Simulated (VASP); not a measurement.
# GePt (Pnma) in VASP: single point with PBE

Aim: the single point of GePt with PBE.

Program: VASP 6.6.1. These are calculated values, not measurements. Logs are shortened: lines on timing, memory, paths and dates and some standing lists are left out, and cuts for length are marked.

## 1. The cell of the first run

It takes space group Pnma (No. 62, orthorhombic). Conventional cell: a = 5.830 Å, b = 3.744 Å, c = 6.177 Å, α = 90.00°, β = 90.00°, γ = 90.00°. Within 3.3 Å of Ge (site symmetry m) lie 6 Pt at 2.51 to 2.71 Å and 2 Ge at 3.06 Å. Within 3.3 Å of Pt (site symmetry m) lie 6 Ge at 2.51 to 2.71 Å and 4 Pt at 3.00 to 3.02 Å.

## 2. Single point, PBE

The input, INCAR:

```
SYSTEM = GePt
PREC = Accurate
ENCUT = 520
EDIFF = 1E-6
ISMEAR = 0
SIGMA = 0.1
LREAL = .False.
LASPH = .True.
NELM = 80
ALGO = Normal
ISIF = 2
LWAVE = .False.
LCHARG = .True.
GGA = PE
LELF = .True.
LVHAR = .True.
NBANDS = 58
```

The input, KPOINTS:

```
regular mesh
0
Gamma
  4 6 4
  0 0 0
```

The input, POSCAR:

```
GePt
1.0
    5.8300209918      0.0000000000      0.0000000000
    0.0000000000      3.7440558406      0.0000000000
    0.0000000000      0.0000000000      6.1767211681
Ge Pt
4 4
Direct
    0.1857872937      0.2500000000      0.5879018586
    0.3142127063      0.7500000000      0.0879018586
    0.6857872937      0.2500000000      0.9120981414
    0.8142127063      0.7500000000      0.4120981414
    0.9978352617      0.2500000000      0.1921988439
    0.5021647383      0.7500000000      0.6921988439
    0.4978352617      0.2500000000      0.3078011561
    0.0021647383      0.7500000000      0.8078011561
```

Potentials or basis: VASP PAW PBE potentials, release 64 (Ge_d, Pt).

The run is started by

```sh
cat potpaw_PBE.64/Ge_d/POTCAR potpaw_PBE.64/Pt/POTCAR > POTCAR
mpirun -np 1 vasp_std > vasp.out
```

OUTCAR:

```text
SYSTEM = GePt
   PREC = Accurate
   ENCUT = 520
   EDIFF = 1E-6
   ISMEAR = 0
   LREAL = .False.
   LASPH = .True.
   NELM = 80
   ISIF = 2
   GGA = PE

 ion  position               nearest neighbor table
   1  0.186  0.250  0.588-   7 2.51   8 2.55   8 2.55   5 2.68   6 2.71   6 2.71
   2  0.314  0.750  0.088-   8 2.51   7 2.55   7 2.55   6 2.68   5 2.71   5 2.71
   3  0.686  0.250  0.912-   5 2.51   6 2.55   6 2.55   7 2.68   8 2.71   8 2.71
   4  0.814  0.750  0.412-   6 2.51   5 2.55   5 2.55   8 2.68   7 2.71   7 2.71
   5  0.998  0.250  0.192-   3 2.51   4 2.55   4 2.55   1 2.68   2 2.71   2 2.71   7 3.00   7 3.00
                             8 3.02   8 3.02
   6  0.502  0.750  0.692-   4 2.51   3 2.55   3 2.55   2 2.68   1 2.71   1 2.71   8 3.00   8 3.00
                             7 3.02   7 3.02
   7  0.498  0.250  0.308-   1 2.51   2 2.55   2 2.55   3 2.68   4 2.71   4 2.71   5 3.00   5 3.00
                             6 3.02   6 3.02
   8  0.002  0.750  0.808-   2 2.51   1 2.55   1 2.55   4 2.68   3 2.71   3 2.71   6 3.00   6 3.00
                             5 3.02   5 3.02

  LATTYP: Found a simple orthorhombic cell.
 ALAT       =     3.7440558406
 B/A-ratio  =     1.5571405022
 C/A-ratio  =     1.6497406639

  Lattice vectors:

 A1 = (   0.0000000000,  -3.7440558406,   0.0000000000)
 A2 = (   5.8300209918,   0.0000000000,   0.0000000000)
 A3 = (   0.0000000000,   0.0000000000,   6.1767211681)

Analysis of symmetry for initial positions (statically):
=====================================================================
 Subroutine PRICEL returns:
 Original cell was already a primitive cell.

 Routine SETGRP: Setting up the symmetry group for a
 simple orthorhombic supercell.

 Subroutine GETGRP returns: Found  8 space group operations
 (whereof  2 operations were pure point group operations)
 out of a pool of  8 trial point group operations.

The static configuration has the point symmetry S_2 .
 The point group associated with its full space group is D_2h.

Analysis of symmetry for dynamics (positions and initial velocities):
=====================================================================
 Subroutine PRICEL returns:
 Original cell was already a primitive cell.

 Routine SETGRP: Setting up the symmetry group for a
 simple orthorhombic supercell.

 Subroutine GETGRP returns: Found  8 space group operations
 (whereof  2 operations were pure point group operations)
 out of a pool of  8 trial point group operations.

The dynamic configuration has the point symmetry S_2 .
 The point group associated with its full space group is D_2h.

 Subroutine INISYM returns: Found  8 space group operations
 (whereof  2 operations are pure point group operations),
 and found     1 'primitive' translations

----------------------------------------------------------------------------------------

                                     Primitive cell

  volume of cell :     134.8250

  direct lattice vectors                    reciprocal lattice vectors
     5.830020992  0.000000000  0.000000000     0.171525969  0.000000000  0.000000000
     0.000000000  3.744055841  0.000000000     0.000000000  0.267090034  0.000000000
     0.000000000  0.000000000  6.176721168     0.000000000  0.000000000  0.161898194

  length of vectors
     5.830020992  3.744055841  6.176721168     0.171525969  0.267090034  0.161898194

  position of ions in fractional coordinates (direct lattice)
     0.185787294  0.250000000  0.587901859
     0.314212706  0.750000000  0.087901859
     0.685787294  0.250000000  0.912098141
     0.814212706  0.750000000  0.412098141
     0.997835262  0.250000000  0.192198844
     0.502164738  0.750000000  0.692198844
     0.497835262  0.250000000  0.307801156
     0.002164738  0.750000000  0.807801156

  ion indices of the primitive-cell ions
   primitive index   ion index
                 1           1
                 2           2
                 3           3
                 4           4
                 5           5
                 6           6
                 7           7
                 8           8

----------------------------------------------------------------------------------------

 KPOINTS: regular mesh

Automatic generation of k-mesh.
 Grid dimensions read from file:
 generate k-points for:    4    6    4

 Generating k-lattice:

  Cartesian coordinates                     Fractional coordinates (reciprocal lattice)
     0.042881492  0.000000000  0.000000000     0.250000000  0.000000000  0.000000000
     0.000000000  0.044515006  0.000000000     0.000000000  0.166666667  0.000000000
     0.000000000  0.000000000  0.040474548     0.000000000  0.000000000  0.250000000

  Length of vectors
     0.042881492  0.044515006  0.040474548

  Shift w.r.t. Gamma in fractional coordinates (k-lattice)
     0.000000000  0.000000000  0.000000000

 Subroutine IBZKPT returns following result:
 ===========================================

 Found     36 irreducible k-points:

 Following reciprocal coordinates:
            Coordinates               Weight
  0.000000  0.000000  0.000000      1.000000
  0.250000  0.000000  0.000000      2.000000
  0.500000  0.000000  0.000000      1.000000
  0.000000  0.166667  0.000000      2.000000
  0.250000  0.166667  0.000000      4.000000
  0.500000  0.166667  0.000000      2.000000
[... 16 lines left out ...]
  0.250000  0.500000  0.250000      4.000000
  0.500000  0.500000  0.250000      2.000000
 [... further k-points ...]
   k-points           NKPTS =     36   k-points in BZ     NKDIM =     36   number of bands    NBANDS=     58
   number of dos      NEDOS =    301   number of ions     NIONS =      8
   total plane-waves  NPLWV =  64512
   dimension x,y,z NGX =    48 NGY =   28 NGZ =   48
   dimension x,y,z NGXF=    96 NGYF=   56 NGZF=   96
   ions per type =               4   4
   NGX,Y,Z   is equivalent  to a cutoff of  13.69, 12.43, 12.92 a.u.
   NGXF,Y,Z  is equivalent  to a cutoff of  27.37, 24.87, 25.84 a.u.
 SYSTEM =  GePt
   PREC   = accura    normal or accurate (medium, high low for compatibility)
   ISTART =      0    job   : 0-new  1-cont  2-samecut
   ICHARG =      2    charge: 1-file 2-atom 10-const
   ISPIN  =      1    spin polarized calculation?
   LNONCOLLINEAR =      F non collinear calculations
   LSORBIT =      F    spin-orbit coupling
   LASPH  =      T    aspherical Exc in radial PAW
   ENCUT  =  520.0 eV  38.22 Ry    6.18 a.u.  10.84  6.96 11.48*2*pi/ulx,y,z
   NELM   =     80;   NELMIN=  2; NELMDL= -5     # of ELM steps
   EDIFF  = 0.1E-05   stopping-criterion for ELM
   LREAL  =      F    real-space projection
   EDIFFG = 0.1E-04   stopping-criterion for IOM
   NSW    =      0    number of steps for IOM
   IBRION =     -1    ionic relax: 0-MD 1-quasi-New 2-CG
   NFREE  =      0    steps in history (QN), initial steepest desc. (CG)
   ISIF   =      2    stress and relaxation
   ISYM   =      2    0-nonsym 1-usesym 2-fastsym
   POTIM  = 0.5000    time-step for ionic-motion
   TEBEG  =    0.0;   TEEND  =   0.0 temperature during run
   PSTRESS=    0.0 pullay stress
   NELECT =      96.0000    total number of electrons
   NUPDOWN=      -1.0000    fix difference up-down
   EMIN   =  10.00;   EMAX   =-10.00  energy-range for DOS
   EFERMI =   0.00;   METHOD = LEGACY
   ISMEAR =     0;   SIGMA  =   0.10  broadening in eV -4-tet -1-fermi 0-gaus
   EFERMI_NEDOS =   21; number of points for ismear=-14 and -15
   IALGO  =     38    algorithm
   IMIX   =      4    mixing-type and parameters
     AMIX     =   0.40;   BMIX     =  1.00
     AMIX_MAG =   1.60;   BMIX_MAG =  1.00
  volume/ion in A,a.u.               =      16.85       113.73
  Fermi-wavevector in a.u.,A,eV,Ry     =   1.461869  2.762532 29.076476  2.137061
  Thomas-Fermi vector in A             =   2.578150
   LORBIT       =      0    0 simple, 1 ext, 2 COOP (PROOUT), +10 PAW based schemes
   GGA     = PE    functional components
   LHFCALC =     F    Hartree Fock is set to
   AEXX    =    0.0000 exact exchange contribution
   IVDW    =     0    specifies the selected vdW correction
   LEPSILON=     F    determine dielectric tensor
   LRPA    =     F    only Hartree local field effects (RPA)
 non-spin polarized calculation
 Gauss-broadening in eV      SIGMA  =   0.10
  energy-cutoff  :      520.00
  volume of cell :      134.83
 maximum number of plane-waves:      3676
 NGX is ok and might be reduce to    48

 number of electron      95.9999959 magnetization

 Free energy of the ion-electron system (eV)
  ---------------------------------------------------
  ext. energy  EPLUGINS =         0.00000000
  ---------------------------------------------------
  free energy    TOTEN  =       -46.20124484 eV

  energy without entropy =      -46.18597457  energy(sigma->0) =      -46.19360971

 E-fermi :   9.1003     XC(G=0): -12.2222

 val. band max:        9.0929405656   @ k =   0.5000   0.1667   0.2500
 cond. band min:       9.1148077895   @ k =   0.0000   0.5000   0.2500
 fundamental gap:      0.0218672239
 Fermi energy:         9.1003480184

 k-point     1 :       0.0000    0.0000    0.0000
  band No.  band energies     occupation
      1     -16.0080      2.00000
      2     -16.0010      2.00000
      3     -16.0007      2.00000
      4     -15.9980      2.00000
      5     -15.9873      2.00000
      6     -15.9772      2.00000
[... 50 lines left out ...]
     57      14.1744      0.00000
     58      14.5493      0.00000

 k-point     2 :       0.2500    0.0000    0.0000
  band No.  band energies     occupation
      1     -16.0067      2.00000
      2     -16.0016      2.00000
      3     -15.9999      2.00000
      4     -15.9978      2.00000
      5     -15.9864      2.00000
      6     -15.9790      2.00000
[... 50 lines left out ...]
     57      14.0779      0.00000
     58      14.6633      0.00000

 k-point     3 :       0.5000    0.0000    0.0000
  band No.  band energies     occupation
      1     -16.0040      2.00000
      2     -16.0040      2.00000
      3     -15.9982      2.00000
      4     -15.9982      2.00000
      5     -15.9832      2.00000
      6     -15.9832      2.00000
[... 1216 lines left out ...]
      3     -15.9965      2.00000
      4     -15.9965      2.00000
      5     -15.9814      2.00000
      6     -15.9814      2.00000
[... 50 lines left out ...]
     57      14.9131      0.00000
     58      14.9151      0.00000

 k-point    24 :       0.5000    0.5000    0.2500
  band No.  band energies     occupation
      1     -15.9963      2.00000
      2     -15.9963      2.00000
      3     -15.9963      2.00000
      4     -15.9963      2.00000
      5     -15.9784      2.00000
      6     -15.9784      2.00000
[... 50 lines left out ...]
     57      14.1872      0.00000
     58      14.1872      0.00000

 [... further k-points ...]
[... 5 lines left out ...]
  --------------------------------------------------------------------------------------
  -------------------------------------------------------------------------------------
  Total        0.0539236      0.0778519     -0.0147640      0.0000000      0.0000000      0.0000000
  in kB        0.6407946      0.9251437     -0.1754459      0.0000000      0.0000000      0.0000000
  external PRESSURE =       0.4634975 kB  Pullay stress =       0.0000000 kB

 VOLUME and BASIS-vectors are now :
 -----------------------------------------------------------------------------
  energy-cutoff  :      520.00
  volume of cell :      134.83
      direct lattice vectors                 reciprocal lattice vectors
     5.830020992  0.000000000  0.000000000     0.171525969  0.000000000  0.000000000
     0.000000000  3.744055841  0.000000000     0.000000000  0.267090034  0.000000000
     0.000000000  0.000000000  6.176721168     0.000000000  0.000000000  0.161898194

 POSITION                                       TOTAL-FORCE (eV/Angst)
 -----------------------------------------------------------------------------------
      1.08314      0.93601      3.63131        -0.006747     -0.000000     -0.013588
      1.83187      2.80804      0.54295         0.006747     -0.000000     -0.013588
      3.99815      0.93601      5.63378        -0.006747     -0.000000      0.013588
      4.74688      2.80804      2.54542         0.006747     -0.000000      0.013588
      5.81740      0.93601      1.18716         0.013748     -0.000000      0.003322
      2.92763      2.80804      4.27552        -0.013748     -0.000000      0.003322
      2.90239      0.93601      1.90120         0.013748     -0.000000     -0.003322
      0.01262      2.80804      4.98956        -0.013748      0.000000     -0.003322
 -----------------------------------------------------------------------------------
    total drift:                                0.000000      0.000000      0.000000

  FREE ENERGIE OF THE ION-ELECTRON SYSTEM (eV)
  ---------------------------------------------------
  free  energy   TOTEN  =       -46.2012448445 eV

  energy  without entropy=      -46.1859745660  energy(sigma->0) =      -46.19360971
```

Run time: 3.8 min. Hardware: 1 thread of Intel Xeon 8481C, shared host; peak memory 0.38 GiB.

What came out:

```yaml
Free_energy: -46.2012 eV
Pressure: 0.0 GPa
Largest_force: 0.015 eV/Å
Band_gap_on_the_k_mesh: zero (bands 48 and 49 overlap by 1.16 eV)
```

Forces on the atoms (eV/Å):
```
Ge  -0.007  0.000 -0.014
Ge   0.007  0.000 -0.014
Ge  -0.007  0.000  0.014
Ge   0.007  0.000  0.014
Pt   0.014  0.000  0.003
Pt  -0.014  0.000  0.003
Pt   0.014  0.000 -0.003
Pt  -0.014  0.000 -0.003
```

Caveat: spin-orbit coupling is left out, which moves the levels of the heavy elements.

The gap in the log of VASP goes by the Fermi energy; the results here count the filled bands.